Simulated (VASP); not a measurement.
Runs of VASP 6.6.1 on Co. The structure is that of space group P6/mmm (No. 191), or close to it. The cells are those of the table. 

```csv
task,cell,k mesh,cutoff (eV),gap on the mesh (eV),pressure (GPa)
single point,"a = 3.833, b = 3.833, c = 2.350 Å, angles 90.0, 90.0, 120.0°, 3 atoms",12 × 12 × 17,520,none,21.3
single point,"a = 3.776, b = 3.776, c = 2.316 Å, angles 90.0, 90.0, 120.0°, 3 atoms",12 × 12 × 17,520,none,(b)
single point,"a = 3.993, b = 3.993, c = 2.449 Å, angles 90.0, 90.0, 120.0°, 3 atoms",12 × 12 × 17,520,none,-8.0
relaxation of cell and atoms,"relaxed from a = 3.970, b = 3.970, c = 2.434 Å, angles 90.0, 90.0, 120.0°, 3 atoms",9 × 9 × 13,600,none,0.0
single point,"a = 3.888, b = 3.888, c = 2.384 Å, angles 90.0, 90.0, 120.0°, 3 atoms",12 × 12 × 17,520,none,9.1
single point,"a = 3.941, b = 3.941, c = 2.417 Å, angles 90.0, 90.0, 120.0°, 3 atoms",12 × 12 × 17,520,none,(a)
single point,"a = 4.043, b = 4.043, c = 2.480 Å, angles 90.0, 90.0, 120.0°, 3 atoms",12 × 12 × 17,520,none,-14.0
single point,"a = 3.941, b = 3.941, c = 2.417 Å, angles 90.0, 90.0, 120.0°, 3 atoms",9 × 9 × 13,520,none,(c)
single point,"a = 4.093, b = 4.093, c = 2.510 Å, angles 90.0, 90.0, 120.0°, 3 atoms",12 × 12 × 17,520,none,-18.8
```

Alike in all rows: level RPBE; potentials or basis VASP PAW PBE potentials, release 64 (Co); no spin polarisation; smearing fermi-dirac 0.1 eV.

Question: Fill in the values left out.

Answer: (a) -0.3; (b) 36.7; (c) -0.5.

Caveats: the PAW data sets were made with another functional, which shifts forces and pressure a little; the run has no spin polarisation.

A gap of «none» marks levels without a gap at the run's occupations.

Wall-clock times with 3 atoms in the input: RPBE single point (8 runs), 26 to 78 s each; RPBE cell relaxation, 1.7 min. They ran on one MPI rank of Intel Xeon 6975P-C (Granite Rapids). Launch command: `mpirun -np 1 vasp_std > vasp.out`. The times give a sense of scale, and aren't a controlled comparison. The hosts were shared, so the times are rough.
